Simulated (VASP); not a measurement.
# ZrInS3 (Pm-3m) in VASP: notebook, part 2 of 2

VASP 6.6.1. The steps go on from the part before.

## (4) Relaxation of cell and atoms, PBE

This run uses another cell than the first one, of 25.19 Å³/atom.

Input file INCAR:

```
PREC     = Accurate       # precision mode
ENCUT    = 600            # plane-wave cutoff, eV
EDIFF    = 1E-6           # SCF threshold, eV
ISMEAR   = 0              # smearing method
SIGMA    = 0.1            # smearing width, eV
LREAL    = F              # projectors in reciprocal space
LASPH    = T              # aspherical terms in the spheres
NELM     = 100            # most SCF steps
ALGO     = Normal         # electronic algorithm
ISIF     = 3              # what is computed and relaxed
LWAVE    = F              # write WAVECAR
LCHARG   = F              # write CHGCAR
GGA      = PE             # functional
IBRION   = 2              # ionic algorithm
NSW      = 90             # ionic steps
EDIFFG   = -0.04          # ionic threshold
```

Input file KPOINTS:

```
Automatic mesh
0
Gamma
  4 4 4
```

Input file POSCAR:

```
ZrInS3
1.0
    5.0129639200      0.0000000000      0.0000000000
    0.0000000000      5.0129639200      0.0000000000
    0.0000000000      0.0000000000      5.0129639200
Zr In S
1 1 3
Direct
    0.0000000000      0.0000000000      0.0000000000
    0.5000000000      0.5000000000      0.5000000000
    0.5000000000      0.5000000000      0.0000000000
    0.5000000000      0.0000000000      0.5000000000
    0.0000000000      0.5000000000      0.5000000000
```

The run is started by

```bash
$ cat potpaw_PBE.64/Zr_sv/POTCAR potpaw_PBE.64/In_d/POTCAR potpaw_PBE.64/S/POTCAR > POTCAR
$ mpirun -np 1 vasp_std > vasp.out
```

Run time: 65 s. Hardware: 1 thread of Intel Xeon 6975P-C (Granite Rapids), shared host; peak memory 0.27 GiB.

It converged, with:

```yaml
Free_energy: -22.5384 eV
Relaxed_volume: 23.34 Å³/atom
Relaxed_cell: a = 4.887 Å, b = 4.887 Å, c = 4.887 Å, α = 90.00°, β = 90.00°, γ = 90.00°
Space_group_after_relaxing_to_0.1_Å: Pm-3m (No. 221)
Energy_gained_by_relaxing: 28.8 meV/atom
Ionic_steps: 3
Pressure_after_relaxing: 0.0 GPa
```

The path:
| step | energy change (eV) | largest force (eV/Å) | pressure (GPa) | volume (Å³) |
| --- | --- | --- | --- | --- |
| 1 | 0.0000 | 0.0000 | -4.63 | 125.97 |
| 2 | -0.1180 | 0.0000 | 2.40 | 113.16 |
| 3 | -0.1438 | 0.0000 | 0.01 | 116.71 |

Final structure:
```yaml
crystal:
  lattice:
    - [4.88690, 0.00000, 0.00000]
    - [0.00000, 4.88690, 0.00000]
    - [0.00000, 0.00000, 4.88690]
  atoms:
    - { symbol: Zr, position: [0.00000, 0.00000, 0.00000] }
    - { symbol: In, position: [0.50000, 0.50000, 0.50000] }
    - { symbol: S, position: [0.50000, 0.50000, 0.00000] }
    - { symbol: S, position: [0.50000, 0.00000, 0.50000] }
    - { symbol: S, position: [0.00000, 0.50000, 0.50000] }
```

Levels at points of the mesh, in eV from the Fermi level:
```csv
k point,band 19,band 20,band 21,band 22,band 23,band 24
"(0.00, 0.00, 0.00)",-1.41,-1.41,-1.41,-1.37,-0.35,-0.35
"(0.50, 0.00, 0.00)",-2.40,-1.91,-1.91,-0.03,0.18,1.07
"(0.50, 0.50, 0.00)",-2.76,-0.88,-0.62,0.16,0.24,1.02
"(0.50, 0.50, 0.50)",-0.44,-0.44,-0.44,0.11,0.11,0.11
```

Caveat: the highest band is partly filled, so the run has too few bands; spin-orbit coupling is left out, which moves the levels of the heavy elements.

## (5) Single point, PBE, collinear spin

Input file INCAR:

```
PREC = Accurate
ENCUT = 520
EDIFF = 1E-6
ISMEAR = 0
SIGMA = 0.1
LREAL = F
LASPH = T
NELM = 150
ALGO = Normal
ISIF = 2
LWAVE = F
LCHARG = F
ISPIN = 2
MAGMOM = 1 0 0 0 0
LORBIT = 11
LMAXMIX = 4
GGA = PE
NBANDS = 34
```

KPOINTS is that of step 4.

POSCAR: that of step 4 with these lines changed.

```diff
@@ -2,5 +2,5 @@
 1.0
-    5.0129639200      0.0000000000      0.0000000000
-    0.0000000000      5.0129639200      0.0000000000
-    0.0000000000      0.0000000000      5.0129639200
+    4.8886050773      0.0000000000      0.0000000000
+    0.0000000000      4.8886050773      0.0000000000
+    0.0000000000      0.0000000000      4.8886050773
 Zr In S
```

The run is started by

```bash
$ cat potpaw_PBE.64/Zr_sv/POTCAR potpaw_PBE.64/In_d/POTCAR potpaw_PBE.64/S/POTCAR > POTCAR
$ mpirun -np 1 vasp_std > vasp.out
```

Wall time 40 s (1 thread of Intel Xeon 6975P-C (Granite Rapids), shared host); peak memory 0.27 GiB.

The run converged. Its results:

* Free energy: -22.6386 eV
* Pressure: 0.4 GPa
* Band gap on the k mesh: zero (filled and empty bands overlap)
* Net moment: 0.97 μB per cell
* Site moments: Zr +0.89; In +0.02; S -0.08 μB
* Valence electrons inside the program's atomic spheres: Zr 9.37; In 11.58; S 3.72

Levels at points of the mesh, in eV from the Fermi level:
Spin up:
| k point | band 20 | band 21 | band 22 | band 23 | band 24 | band 25 |
| --- | --- | --- | --- | --- | --- | --- |
| (0.00, 0.00, 0.00) | -1.25 | -1.25 | -1.25 | -0.49 | -0.49 | -0.24 |
| (0.50, 0.00, 0.00) | -1.80 | -1.80 | -0.18 | 0.02 | 1.02 | 1.16 |
| (0.50, 0.50, 0.00) | -0.79 | -0.49 | 0.02 | 0.09 | 0.98 | 1.19 |
| (0.50, 0.50, 0.50) | -0.23 | -0.23 | -0.03 | -0.03 | -0.03 | 0.20 |
Spin down:
| k point | band 19 | band 20 | band 21 | band 22 | band 23 | band 24 |
| --- | --- | --- | --- | --- | --- | --- |
| (0.00, 0.00, 0.00) | -1.31 | -1.31 | -1.31 | -1.17 | 0.30 | 0.30 |
| (0.50, 0.00, 0.00) | -2.29 | -1.73 | -1.73 | 0.65 | 0.87 | 1.64 |
| (0.50, 0.50, 0.00) | -2.64 | -0.68 | -0.53 | 0.85 | 0.93 | 1.61 |
| (0.50, 0.50, 0.50) | -0.37 | -0.37 | -0.37 | 0.79 | 0.79 | 0.79 |

Caveat: spin-orbit coupling is left out, which moves the levels of the heavy elements.

## (6) Single point, PBE, collinear spin

This run uses another cell than the first one, of 23.53 Å³/atom.

Input file INCAR:

```
ALGO = Normal
EDIFF = 1E-7
ENCUT = 520
GGA = PE
ISIF = 2
ISMEAR = 0
ISPIN = 2
LASPH = True
LCHARG = False
LMAXMIX = 4
LORBIT = 11
LREAL = False
LWAVE = False
MAGMOM = 1.11 0 0 0 0
NBANDS = 34
NELM = 150
PREC = Accurate
SIGMA = 0.1
```

Input file KPOINTS:

```
k-points
0
Gamma
  8 8 8
```

POSCAR: that of step 5 with these lines changed.

```diff
@@ -2,5 +2,5 @@
 1.0
-    4.8886050773      0.0000000000      0.0000000000
-    0.0000000000      4.8886050773      0.0000000000
-    0.0000000000      0.0000000000      4.8886050773
+    4.9001752760      0.0000000000      0.0000000000
+    0.0000000000      4.9001752760      0.0000000000
+    0.0000000000      0.0000000000      4.9001752760
 Zr In S
```

Potentials or basis: VASP PAW PBE potentials, release 64 (Zr_sv, In_d, S).

The run is started by

```bash
$ cat potpaw_PBE.64/Zr_sv/POTCAR potpaw_PBE.64/In_d/POTCAR potpaw_PBE.64/S/POTCAR > POTCAR
$ mpirun -np 1 vasp_std > vasp.out
```

OUTCAR:

```text
EDIFF = 1E-7
   ENCUT = 520
   GGA = PE
   ISIF = 2
   ISMEAR = 0
   ISPIN = 2
   LASPH = True
   LORBIT = 11
   LREAL = False
   NELM = 150
   PREC = Accurate

 ion  position               nearest neighbor table
   1  0.000  0.000  0.000-
   2  0.500  0.500  0.500-   3 2.45   4 2.45   5 2.45   3 2.45   4 2.45   5 2.45
   3  0.500  0.500  0.000-   2 2.45   2 2.45
   4  0.500  0.000  0.500-   2 2.45   2 2.45
   5  0.000  0.500  0.500-   2 2.45   2 2.45

  LATTYP: Found a simple cubic cell.
 ALAT       =     4.9001752760

  Lattice vectors:

 A1 = (   4.9001752760,   0.0000000000,   0.0000000000)
 A2 = (   0.0000000000,   4.9001752760,   0.0000000000)
 A3 = (   0.0000000000,   0.0000000000,   4.9001752760)

Analysis of symmetry for initial positions (statically):
=====================================================================
 Subroutine PRICEL returns:
 Original cell was already a primitive cell.

 Routine SETGRP: Setting up the symmetry group for a
 simple cubic supercell.

 Subroutine GETGRP returns: Found 48 space group operations
 (whereof 48 operations were pure point group operations)
 out of a pool of 48 trial point group operations.

The static configuration has the point symmetry O_h .

Analysis of symmetry for dynamics (positions and initial velocities):
=====================================================================
 Subroutine PRICEL returns:
 Original cell was already a primitive cell.

 Routine SETGRP: Setting up the symmetry group for a
 simple cubic supercell.

 Subroutine GETGRP returns: Found 48 space group operations
 (whereof 48 operations were pure point group operations)
 out of a pool of 48 trial point group operations.

The dynamic configuration has the point symmetry O_h .

Analysis of structural, dynamic, and magnetic symmetry:
=====================================================================
 Subroutine PRICEL returns:
 Original cell was already a primitive cell.

 Routine SETGRP: Setting up the symmetry group for a
 simple cubic supercell.

 Subroutine GETGRP returns: Found 48 space group operations
 (whereof 48 operations were pure point group operations)
 out of a pool of 48 trial point group operations.

The overall configuration has the point symmetry O_h .

 Subroutine INISYM returns: Found 48 space group operations
 (whereof 48 operations are pure point group operations),
 and found     1 'primitive' translations

----------------------------------------------------------------------------------------

                                     Primitive cell

  volume of cell :     117.6616

  direct lattice vectors                    reciprocal lattice vectors
     4.900175276  0.000000000  0.000000000     0.204074333  0.000000000  0.000000000
     0.000000000  4.900175276  0.000000000     0.000000000  0.204074333  0.000000000
     0.000000000  0.000000000  4.900175276     0.000000000  0.000000000  0.204074333

  length of vectors
     4.900175276  4.900175276  4.900175276     0.204074333  0.204074333  0.204074333

  position of ions in fractional coordinates (direct lattice)
     0.000000000  0.000000000  0.000000000
     0.500000000  0.500000000  0.500000000
[... 83 lines left out ...]
   EDIFF  = 0.1E-06   stopping-criterion for ELM
   LREAL  =      F    real-space projection
   EDIFFG = 0.1E-05   stopping-criterion for IOM
   NSW    =      0    number of steps for IOM
   IBRION =     -1    ionic relax: 0-MD 1-quasi-New 2-CG
   NFREE  =      0    steps in history (QN), initial steepest desc. (CG)
   ISIF   =      2    stress and relaxation
   ISYM   =      2    0-nonsym 1-usesym 2-fastsym
   POTIM  = 0.5000    time-step for ionic-motion
   TEBEG  =    0.0;   TEEND  =   0.0 temperature during run
   PSTRESS=    0.0 pullay stress
   NELECT =      43.0000    total number of electrons
   NUPDOWN=      -1.0000    fix difference up-down
   EMIN   =  10.00;   EMAX   =-10.00  energy-range for DOS
   EFERMI =   0.00;   METHOD = LEGACY
   ISMEAR =     0;   SIGMA  =   0.10  broadening in eV -4-tet -1-fermi 0-gaus
   EFERMI_NEDOS =   21; number of points for ismear=-14 and -15
   IALGO  =     38    algorithm
   IMIX   =      4    mixing-type and parameters
     AMIX     =   0.40;   BMIX     =  1.00
     AMIX_MAG =   1.60;   BMIX_MAG =  1.00
  volume/ion in A,a.u.               =      23.53       158.80
  Fermi-wavevector in a.u.,A,eV,Ry     =   1.170450  2.211829 18.639331  1.369952
  Thomas-Fermi vector in A             =   2.306908
   LORBIT       =     11    0 simple, 1 ext, 2 COOP (PROOUT), +10 PAW based schemes
   GGA     = PE    functional components
   LHFCALC =     F    Hartree Fock is set to
   AEXX    =    0.0000 exact exchange contribution
   IVDW    =     0    specifies the selected vdW correction
   LEPSILON=     F    determine dielectric tensor
   LRPA    =     F    only Hartree local field effects (RPA)
 spin polarized calculation
 Gauss-broadening in eV      SIGMA  =   0.10
  energy-cutoff  :      520.00
  volume of cell :      117.66
 maximum number of plane-waves:      3191
   NGX = 19   NGY = 19   NGZ = 19

 number of electron      42.9999977 magnetization       0.8944109

 Free energy of the ion-electron system (eV)
  ---------------------------------------------------
  ext. energy  EPLUGINS =         0.00000000
  ---------------------------------------------------
  free energy    TOTEN  =       -22.62999842 eV

  energy without entropy =      -22.60252604  energy(sigma->0) =      -22.61626223

 E-fermi :   5.7840     XC(G=0):  -9.7269

 val. band max:        5.7829987870   @ k =   0.3750   0.2500   0.0000
 cond. band min:       5.7865001955   @ k =   0.5000   0.5000   0.5000
 fundamental gap:      0.0035014085
 Fermi energy:         5.7840080083

 spin component 1

 k-point     1 :       0.0000    0.0000    0.0000
  band No.  band energies     occupation
      1     -45.6134      1.00000
      2     -23.5487      1.00000
      3     -23.5487      1.00000
      4     -23.5487      1.00000
      5      -9.2853      1.00000
      6      -9.2853      1.00000
[... 853 lines left out ...]
     32      11.9838      0.00000
     33      12.2589      0.00000

 [... further k-points ...]

 spin component 2

 k-point     1 :       0.0000    0.0000    0.0000
  band No.  band energies     occupation
      1     -45.0321      1.00000
      2     -22.8645      1.00000
      3     -22.8645      1.00000
      4     -22.8645      1.00000
      5      -9.2964      1.00000
      6      -9.2964      1.00000
[... 853 lines left out ...]
     32      12.2397      0.00000
     33      12.2928      0.00000

 [... further k-points ...]

 [bands above 33 left out]

------------------------ aborting loop because EDIFF is reached ----------------------------------------

  FORCE on cell =-STRESS in cart. coord.  units (eV):
  Direction    XX          YY          ZZ          XY          YZ          ZX
  --------------------------------------------------------------------------------------
  -------------------------------------------------------------------------------------
  Total       -0.0580668     -0.0580668     -0.0580668     -0.0000000      0.0000000     -0.0000000
  in kB       -0.7906855     -0.7906855     -0.7906855     -0.0000000      0.0000000     -0.0000000
  external PRESSURE =      -0.7906855 kB  Pullay stress =       0.0000000 kB

 VOLUME and BASIS-vectors are now :
 -----------------------------------------------------------------------------
  energy-cutoff  :      520.00
  volume of cell :      117.66
      direct lattice vectors                 reciprocal lattice vectors
     4.900175276  0.000000000  0.000000000     0.204074333  0.000000000  0.000000000
     0.000000000  4.900175276  0.000000000     0.000000000  0.204074333  0.000000000
     0.000000000  0.000000000  4.900175276     0.000000000  0.000000000  0.204074333

 POSITION                                       TOTAL-FORCE (eV/Angst)
 -----------------------------------------------------------------------------------
      0.00000      0.00000      0.00000         0.000000      0.000000      0.000000
      2.45009      2.45009      2.45009         0.000000      0.000000      0.000000
      2.45009      2.45009      0.00000         0.000000      0.000000      0.000000
      2.45009      0.00000      2.45009         0.000000      0.000000      0.000000
      0.00000      2.45009      2.45009         0.000000      0.000000      0.000000
 -----------------------------------------------------------------------------------
    total drift:                                0.000000      0.000000      0.000000

  FREE ENERGIE OF THE ION-ELECTRON SYSTEM (eV)
  ---------------------------------------------------
  free  energy   TOTEN  =       -22.6299984200 eV

  energy  without entropy=      -22.6025260400  energy(sigma->0) =      -22.61626223

 total charge

# of ion       s       p       d       tot
------------------------------------------
    1        2.079   5.905   1.375   9.359
    2        0.771   0.780  10.031  11.581
    3        1.354   2.365   0.000   3.719
    4        1.354   2.365   0.000   3.719
    5        1.354   2.365   0.000   3.719
--------------------------------------------------
tot          6.910  13.780  11.406  32.096

 magnetization (x)

# of ion       s       p       d       tot
------------------------------------------
    1        0.020   0.005   0.828   0.854
    2        0.007   0.005   0.001   0.012
    3       -0.001  -0.079   0.000  -0.079
    4       -0.001  -0.079   0.000  -0.079
    5       -0.001  -0.079   0.000  -0.079
--------------------------------------------------
tot          0.025  -0.226   0.829   0.628
```

OSZICAR:

```text
N       E                     dE             d eps       ncg     rms          rms(c)
DAV:   1     0.404715502401E+03    0.40472E+03   -0.19241E+04  4762   0.131E+03
DAV:   2     0.222779388590E+02   -0.38244E+03   -0.35666E+03  5126   0.353E+02
DAV:   3    -0.252663724004E+02   -0.47544E+02   -0.45622E+02  5924   0.121E+02
[... 10 lines left out ...]
DAV:  14    -0.226299865207E+02    0.25442E-04   -0.23572E-04  6484   0.478E-02    0.369E-02
DAV:  15    -0.226300069164E+02   -0.20396E-04   -0.10082E-04  6394   0.322E-02    0.217E-02
DAV:  16    -0.226299975992E+02    0.93172E-05   -0.29613E-05  5432   0.183E-02    0.907E-03
DAV:  17    -0.226299982537E+02   -0.65456E-06   -0.84880E-06  5932   0.888E-03    0.395E-03
DAV:  18    -0.226299983654E+02   -0.11171E-06   -0.11683E-06  5494   0.421E-03    0.233E-03
DAV:  19    -0.226299984200E+02   -0.54580E-07   -0.88135E-08  3472   0.143E-03
   1 F= -.22629998E+02 E0= -.22616262E+02  d E =-.274724E-01  mag=     0.8945
```

Wall time 2.4 min (1 thread of Intel Xeon 6975P-C (Granite Rapids), shared host); peak memory 0.38 GiB.

Results:

```yaml
Free_energy: -22.6300 eV
Pressure: -0.1 GPa
Net_moment: 0.89 μB per cell
Site_moments: Zr +0.85; In +0.01; S -0.08 μB
Valence_electrons_inside_the_program's_atomic_spheres: Zr 9.36; In 11.58; S 3.72
```

Caveat: spin-orbit coupling is left out, which moves the levels of the heavy elements.

## (7) Summary

```csv
task,spin,cell,k mesh,cutoff (eV),gap on the mesh (eV),pressure (GPa),moment (μB)
single point,off,"a = 4.889 Å, 5 atoms",4 × 4 × 4,520,none,-0.1,-
single point,off,"a = 5.013 Å, 5 atoms",4 × 4 × 4,520,none,-4.7,-
relaxation of cell and atoms,off,"relaxed from a = 5.013 Å, 5 atoms",4 × 4 × 4,600,-,0.0,-
single point,collinear,"a = 4.889 Å, 5 atoms",4 × 4 × 4,520,none,0.4,0.97
single point,collinear,"a = 4.900 Å, 5 atoms",8 × 8 × 8,520,none,-0.1,0.89
```

Alike in all rows: level PBE; potentials or basis VASP PAW PBE potentials, release 64 (Zr_sv, In_d, S); smearing gaussian 0.1 eV.

Caveats: spin-orbit coupling is left out, which moves the levels of the heavy elements; the cell stands under tension (at least some runs); the highest band is partly filled, so the run has too few bands (at least some runs).

Absolute energies hang on the potentials; compare differences alone.

The gap in the log of VASP goes by the Fermi energy; the results here count the filled bands.